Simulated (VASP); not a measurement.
# MoS2 (R-3m) in VASP: single point with PBEsol+U

Aim: the single point of MoS2 with PBEsol+U.

Everything below comes from runs of VASP 6.6.1. Logs are shortened: lines on timing, memory, paths and dates and some standing lists are left out, and cuts for length are marked.

## Step 1: The cell of the first run

It takes space group R-3m (No. 166, trigonal). Conventional cell: a = 3.171 Å, b = 3.171 Å, c = 18.345 Å, α = 90.00°, β = 90.00°, γ = 120.00°. Within 3.2 Å of Mo (site symmetry -3m) lie 6 S at 2.39 Å and 6 Mo at 3.17 Å. S (site symmetry 3m) has 3 Mo at 2.39 Å and 6 S at 3.17 Å within 3.2 Å.

## Step 2: Single point, PBEsol+U, collinear spin

The input, INCAR:

```
SYSTEM = MoS2
PREC = Accurate
ENCUT = 520
EDIFF = 1E-6
ISMEAR = 0
SIGMA = 0.05
LREAL = .False.
LASPH = .True.
NELM = 300
ALGO = All
ISIF = 2
LWAVE = .False.
LCHARG = .False.
ISPIN = 2
MAGMOM = 0.22 -0.07 -0.07
LORBIT = 11
LMAXMIX = 4
LDAU = .True.
LDAUTYPE = 2
LDAUL = 2 -1
LDAUU = 6 0
LDAUJ = 0 0
LDAUPRINT = 1
GGA = PS
NBANDS = 24
GGA_COMPAT = .False.
ISEARCH = 1
KPAR = 4
```

The input, KPOINTS:

```
Automatic mesh
0
Gamma
  7 7 7
  0 0 0
```

The input, POSCAR:

```
MoS2
1.0
    1.5855002900      0.9153890200      6.1149982500
   -1.5855002900      0.9153890200      6.1149982500
    0.0000000000     -1.8307780400      6.1149982500
Mo S
1 2
Direct
    0.0000000000      0.0000000000      0.0000000000
    0.7500000000      0.7500000000      0.7500000000
    0.2500000000      0.2500000000      0.2500000000
```

Potentials or basis: VASP PAW PBE potentials, release 64 (Mo_sv, S).

Started as:

```console
$ cat potpaw_PBE.64/Mo_sv/POTCAR potpaw_PBE.64/S/POTCAR > POTCAR
$ mpirun -np 4 vasp_std > vasp.out
```

OUTCAR:

```text
SYSTEM = MoS2
   PREC = Accurate
   ENCUT = 520
   EDIFF = 1E-6
   ISMEAR = 0
   LREAL = .False.
   LASPH = .True.
   NELM = 300
   ISIF = 2
   ISPIN = 2
   LORBIT = 11
   GGA = PS

 ion  position               nearest neighbor table
   1  0.000  0.000  0.000-   2 2.39   2 2.39   3 2.39   3 2.39   2 2.39   3 2.39
   2  0.750  0.750  0.750-   1 2.39   1 2.39   1 2.39
   3  0.250  0.250  0.250-   1 2.39   1 2.39   1 2.39

  LATTYP: Found a trigonal (rhomboedric) cell.
 ALAT       =     6.3831772516
 COS(alpha) =     0.8766074785

  Lattice vectors:

 A1 = (   1.5855002900,   0.9153890200,   6.1149982500)
 A2 = (  -1.5855002900,   0.9153890200,   6.1149982500)
 A3 = (   0.0000000000,  -1.8307780400,   6.1149982500)

Analysis of symmetry for initial positions (statically):
=====================================================================
 Subroutine PRICEL returns:
 Original cell was already a primitive cell.

 Routine SETGRP: Setting up the symmetry group for a
 trigonal (rhombohedral) supercell.

 Subroutine GETGRP returns: Found 12 space group operations
 (whereof 12 operations were pure point group operations)
 out of a pool of 12 trial point group operations.

The static configuration has the point symmetry D_3d.

Analysis of symmetry for dynamics (positions and initial velocities):
=====================================================================
 Subroutine PRICEL returns:
 Original cell was already a primitive cell.

 Routine SETGRP: Setting up the symmetry group for a
 trigonal (rhombohedral) supercell.

 Subroutine GETGRP returns: Found 12 space group operations
 (whereof 12 operations were pure point group operations)
 out of a pool of 12 trial point group operations.

The dynamic configuration has the point symmetry D_3d.

Analysis of structural, dynamic, and magnetic symmetry:
=====================================================================
 Subroutine PRICEL returns:
 Original cell was already a primitive cell.

 Routine SETGRP: Setting up the symmetry group for a
 trigonal (rhombohedral) supercell.

 Subroutine GETGRP returns: Found 12 space group operations
 (whereof 12 operations were pure point group operations)
 out of a pool of 12 trial point group operations.

The overall configuration has the point symmetry D_3d.

 Subroutine INISYM returns: Found 12 space group operations
 (whereof 12 operations are pure point group operations),
 and found     1 'primitive' translations

----------------------------------------------------------------------------------------

                                     Primitive cell

  volume of cell :      53.2500

  direct lattice vectors                    reciprocal lattice vectors
     1.585500290  0.915389020  6.114998250     0.315357874  0.182071953  0.054510781
    -1.585500290  0.915389020  6.114998250    -0.315357874  0.182071953  0.054510781
     0.000000000 -1.830778040  6.114998250     0.000000000 -0.364143906  0.054510781

  length of vectors
     6.383177252  6.383177252  6.383177252     0.368201317  0.368201317  0.368201317

  position of ions in fractional coordinates (direct lattice)
     0.000000000  0.000000000  0.000000000
     0.750000000  0.750000000  0.750000000
     0.250000000  0.250000000  0.250000000

  ion indices of the primitive-cell ions
   primitive index   ion index
                 1           1
                 2           2
                 3           3

----------------------------------------------------------------------------------------

[... 68 lines left out ...]
   NELM   =    300;   NELMIN=  2; NELMDL= -5     # of ELM steps
   EDIFF  = 0.1E-05   stopping-criterion for ELM
   LREAL  =      F    real-space projection
   EDIFFG = 0.1E-04   stopping-criterion for IOM
   NSW    =      0    number of steps for IOM
   IBRION =     -1    ionic relax: 0-MD 1-quasi-New 2-CG
   NFREE  =      0    steps in history (QN), initial steepest desc. (CG)
   ISIF   =      2    stress and relaxation
   ISYM   =      2    0-nonsym 1-usesym 2-fastsym
   POTIM  = 0.5000    time-step for ionic-motion
   TEBEG  =    0.0;   TEEND  =   0.0 temperature during run
   PSTRESS=    0.0 pullay stress
   NELECT =      26.0000    total number of electrons
   NUPDOWN=      -1.0000    fix difference up-down
   EMIN   =  10.00;   EMAX   =-10.00  energy-range for DOS
   EFERMI =   0.00;   METHOD = LEGACY
   ISMEAR =     0;   SIGMA  =   0.05  broadening in eV -4-tet -1-fermi 0-gaus
   EFERMI_NEDOS =   21; number of points for ismear=-14 and -15
   IALGO  =     58    algorithm
   IMIX   =      4    mixing-type and parameters
     AMIX     =   0.40;   BMIX     =  1.00
     AMIX_MAG =   1.60;   BMIX_MAG =  1.00
  volume/ion in A,a.u.               =      17.75       119.78
  Fermi-wavevector in a.u.,A,eV,Ry     =   1.289118  2.436080 22.610512  1.661826
  Thomas-Fermi vector in A             =   2.421031
   LORBIT       =     11    0 simple, 1 ext, 2 COOP (PROOUT), +10 PAW based schemes
 LDA+U is selected, type is set to LDAUTYPE =  2
   angular momentum for each species LDAUL =     2   -1
   U (eV)           for each species LDAUU =   6.0  0.0
   J (eV)           for each species LDAUJ =   0.0  0.0
   GGA     = PS    functional components
   LHFCALC =     F    Hartree Fock is set to
   AEXX    =    0.0000 exact exchange contribution
   IVDW    =     0    specifies the selected vdW correction
   LEPSILON=     F    determine dielectric tensor
   LRPA    =     F    only Hartree local field effects (RPA)
 spin polarized calculation
 Gauss-broadening in eV      SIGMA  =   0.05
  energy-cutoff  :      520.00
  volume of cell :       53.25
 maximum number of plane-waves:      1447
   NGX = 23   NGY = 23   NGZ = 23

 number of electron      25.9999998 magnetization      -0.0000000

atom =   1  type =  1  l = 2

 onsite density matrix

spin component  1

  0.4154 -0.0000  0.0000 -0.0682 -0.0000
 -0.0000  0.4756 -0.0000 -0.0000 -0.0682
  0.0000 -0.0000  0.2112  0.0000  0.0000
 -0.0682 -0.0000  0.0000  0.4756  0.0000
 -0.0000 -0.0682  0.0000  0.0000  0.4154

spin component  2

  0.2465 -0.0000 -0.0000  0.0782 -0.0000
 -0.0000  0.3452  0.0000  0.0000  0.0782
 -0.0000  0.0000  0.7184  0.0000  0.0000
  0.0782  0.0000  0.0000  0.3452  0.0000
 -0.0000  0.0782  0.0000  0.0000  0.2465

 occupancies and eigenvectors

  o =  0.2034  v =  0.0000  0.0000  0.0000  0.0000  0.0000 -0.8756  0.0000 -0.0000  0.4830 -0.0000      0.0000  0.0000  0.0000  0.0000  0.0000  0.0000  0.0000  0.0000  0.0000  0.0000
  o =  0.2034  v =  0.0000  0.0000  0.0000  0.0000  0.0000  0.0000  0.4830  0.0000 -0.0000 -0.8756      0.0000  0.0000  0.0000  0.0000  0.0000  0.0000  0.0000  0.0000  0.0000  0.0000
  o =  0.2112  v =  0.0000  0.0000 -1.0000  0.0000  0.0000  0.0000  0.0000  0.0000  0.0000  0.0000      0.0000  0.0000  0.0000  0.0000  0.0000  0.0000  0.0000  0.0000  0.0000  0.0000
  o =  0.3710  v = -0.8379  0.0000  0.0000 -0.5459 -0.0000  0.0000  0.0000  0.0000  0.0000  0.0000      0.0000  0.0000  0.0000  0.0000  0.0000  0.0000  0.0000  0.0000  0.0000  0.0000
  o =  0.3710  v =  0.0000  0.5459  0.0000 -0.0000  0.8379  0.0000  0.0000  0.0000  0.0000  0.0000      0.0000  0.0000  0.0000  0.0000  0.0000  0.0000  0.0000  0.0000  0.0000  0.0000
  o =  0.3883  v =  0.0000  0.0000  0.0000  0.0000  0.0000  0.4830  0.0000 -0.0000  0.8756 -0.0000      0.0000  0.0000  0.0000  0.0000  0.0000  0.0000  0.0000  0.0000  0.0000  0.0000
  o =  0.3883  v =  0.0000  0.0000  0.0000  0.0000  0.0000  0.0000  0.8756 -0.0000  0.0000  0.4830      0.0000  0.0000  0.0000  0.0000  0.0000  0.0000  0.0000  0.0000  0.0000  0.0000
  o =  0.5200  v =  0.5459  0.0000  0.0000 -0.8379 -0.0000  0.0000  0.0000  0.0000  0.0000  0.0000      0.0000  0.0000  0.0000  0.0000  0.0000  0.0000  0.0000  0.0000  0.0000  0.0000
  o =  0.5200  v =  0.0000  0.8379 -0.0000  0.0000 -0.5459  0.0000  0.0000  0.0000  0.0000  0.0000      0.0000  0.0000  0.0000  0.0000  0.0000  0.0000  0.0000  0.0000  0.0000  0.0000
  o =  0.7184  v =  0.0000  0.0000  0.0000  0.0000  0.0000  0.0000 -0.0000 -1.0000 -0.0000 -0.0000      0.0000  0.0000  0.0000  0.0000  0.0000  0.0000  0.0000  0.0000  0.0000  0.0000

 number of electron      25.9999998 magnetization       0.0000000

 Free energy of the ion-electron system (eV)
  ---------------------------------------------------
  ext. energy  EPLUGINS =         0.00000000
  ---------------------------------------------------
  free energy    TOTEN  =       -15.51327980 eV

  energy without entropy =      -15.51283159  energy(sigma->0) =      -15.51305569

 E-fermi :   7.7081     XC(G=0): -10.9954

 val. band max:        7.6724633869   @ k =  -0.4286   0.4286   0.2857
 cond. band min:       7.7813215830   @ k =   0.4286   0.2857   0.1429
 fundamental gap:      0.1088581961
 Fermi energy:         7.7080766612

 spin component 1

 k-point     1 :       0.0000    0.0000    0.0000
  band No.  band energies     occupation
      1     -54.3985      1.00000
      2     -28.5716      1.00000
      3     -28.5716      1.00000
      4     -28.1777      1.00000
      5      -7.3945      1.00000
      6      -5.6825      1.00000
[... 1289 lines left out ...]
     23      18.6658      0.00000
     24      19.6826      0.00000

 [... further k-points ...]
[... 5 lines left out ...]
  --------------------------------------------------------------------------------------
  -------------------------------------------------------------------------------------
  Total        3.8664877      3.8664877      3.0697921     -0.0000000      0.0000000      0.0000000
  in kB      116.3342518    116.3342520     92.3634052     -0.0000000      0.0000000      0.0000000
  external PRESSURE =     108.3439697 kB  Pullay stress =       0.0000000 kB

 VOLUME and BASIS-vectors are now :
 -----------------------------------------------------------------------------
  energy-cutoff  :      520.00
  volume of cell :       53.25
      direct lattice vectors                 reciprocal lattice vectors
     1.585500290  0.915389020  6.114998250     0.315357874  0.182071953  0.054510781
    -1.585500290  0.915389020  6.114998250    -0.315357874  0.182071953  0.054510781
     0.000000000 -1.830778040  6.114998250     0.000000000 -0.364143906  0.054510781

 POSITION                                       TOTAL-FORCE (eV/Angst)
 -----------------------------------------------------------------------------------
      0.00000      0.00000      0.00000         0.000000     -0.000000      0.000000
      0.00000      0.00000     13.75875         0.000000     -0.000000      0.997159
      0.00000      0.00000      4.58625         0.000000      0.000000     -0.997159
 -----------------------------------------------------------------------------------
    total drift:                               -0.000000     -0.000000      0.000000

  FREE ENERGIE OF THE ION-ELECTRON SYSTEM (eV)
  ---------------------------------------------------
  free  energy   TOTEN  =       -15.5132797974 eV

  energy  without entropy=      -15.5128319045  energy(sigma->0) =      -15.51305585

 total charge

# of ion       s       p       d       tot
------------------------------------------
    1        2.324   6.248   3.841  12.413
    2        1.359   2.354   0.000   3.713
    3        1.359   2.354   0.000   3.713
--------------------------------------------------
tot          5.041  10.957   3.841  19.840

 magnetization (x)

# of ion       s       p       d       tot
------------------------------------------
    1       -0.001  -0.002   0.091   0.088
    2       -0.001  -0.047   0.000  -0.048
    3       -0.001  -0.047   0.000  -0.048
--------------------------------------------------
tot         -0.003  -0.096   0.091  -0.008
```

Wall time 11 min (4 MPI ranks of Intel Xeon Platinum 8488C (Sapphire Rapids), shared host); peak memory 0.52 GiB.

What came out:

- Free energy: -15.5133 eV
- Pressure: 10.8 GPa
- Largest force: 0.997 eV/Å
- Band gap on the k mesh: zero (filled and empty bands overlap)
- Net moment: 0.00 μB per cell
- Site moments: Mo +0.09; S -0.05 μB
- Valence electrons inside the program's atomic spheres: Mo 12.41; S 3.71

Forces in eV/Å, atoms in the order of the input:
```
Mo   0.000  0.000  0.000
S    0.000  0.000  0.997
S    0.000  0.000 -0.997
```

Stress tensor (GPa, compression positive):
```
11.63  0.00  0.00
 0.00 11.63  0.00
 0.00  0.00  9.24
```

Eigenvalues of the final occupation matrices:
```csv
site,spin,trace,eigenvalues
site 1 d,1,1.99,0.21 0.37 0.37 0.52 0.52
site 1 d,2,1.90,0.20 0.20 0.39 0.39 0.72
```

Caveat: the cell stands under pressure; the PAW data sets were made with another functional, which shifts forces and pressure a little.

The gap in the log of VASP goes by the Fermi energy; the results here count the filled bands.